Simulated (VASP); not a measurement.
## Bi2Se3: single point with PBEsol

Crystal: Bi2Se3.

```xyz
5
Lattice="1.9619 1.1327 9.0629 -1.9619 1.1327 9.0629 0.0000 -2.2654 9.0629" Properties=species:S:1:pos:R:3 pbc="T T T"
Bi    0.0000    0.0000   10.8825
Bi    0.0000    0.0000   16.3062
Se    0.0000    0.0000    0.0000
Se    0.0000    0.0000    5.7542
Se    0.0000    0.0000   21.4345
```

This cell differs from its parent crystal: strain -0.050 along x and y, -0.050 along z.

| Item | Value |
| --- | --- |
| Program | VASP 6.6.1 |
| Task | single point |
| Functional | PBEsol |
| Potentials or basis | VASP PAW PBE potentials, release 64 (Bi_d, Se) |
| Cutoff | 500 eV |
| k mesh | 12 × 12 × 12 |
| Occupations | gaussian, width 0.03 eV |
| Spin | no spin polarisation |
| Dipole correction | no |
| Further INCAR settings | ALGO = Normal; EDIFF = 1e-06; NBANDS = 32 |

| Quantity | Value |
| --- | --- |
| Pressure | 14.0 GPa |
| Largest force | 1.469 eV/Å |
| Band gap on the k mesh | 0.06 eV |

Forces in eV/Å, atoms in the order of the input:
```
Bi   0.000  0.000 -0.513
Bi   0.000  0.000  0.513
Se   0.000  0.000  0.000
Se   0.000  0.000 -1.469
Se   0.000  0.000  1.469
```

Stress tensor (GPa, compression positive):
```
14.04  0.00  0.00
 0.00 14.04  0.00
 0.00  0.00 13.89
```

Levels at points of the mesh, in eV from the valence-band top:
```
           k point  band 22  band 23  band 24  band 25  band 26  band 27
(0.00, 0.00, 0.00)    -1.69    -1.69     0.00     0.06     1.15     1.15
(0.50, 0.00, 0.00)    -2.90    -1.74    -0.67     0.58     1.73     2.71
(0.50, 0.50, 0.00)    -2.37    -2.30    -1.25     1.03     1.68     2.66
(0.50, 0.50, 0.50)    -1.95    -1.60    -0.54     0.44     1.55     1.55
```

It took 57 min on 1 thread of Intel(R) Xeon(R) Platinum 8488C (Sapphire Rapids), on a shared host, peak memory 1 GiB.

Caveat: the cell differs from its parent crystal (strain -0.050 along x and y, -0.050 along z); the cell stands under pressure; the PAW data sets were made with another functional, which shifts forces and pressure a little; spin-orbit coupling is left out, which moves the levels of the heavy elements. A k mesh can miss the band edges.
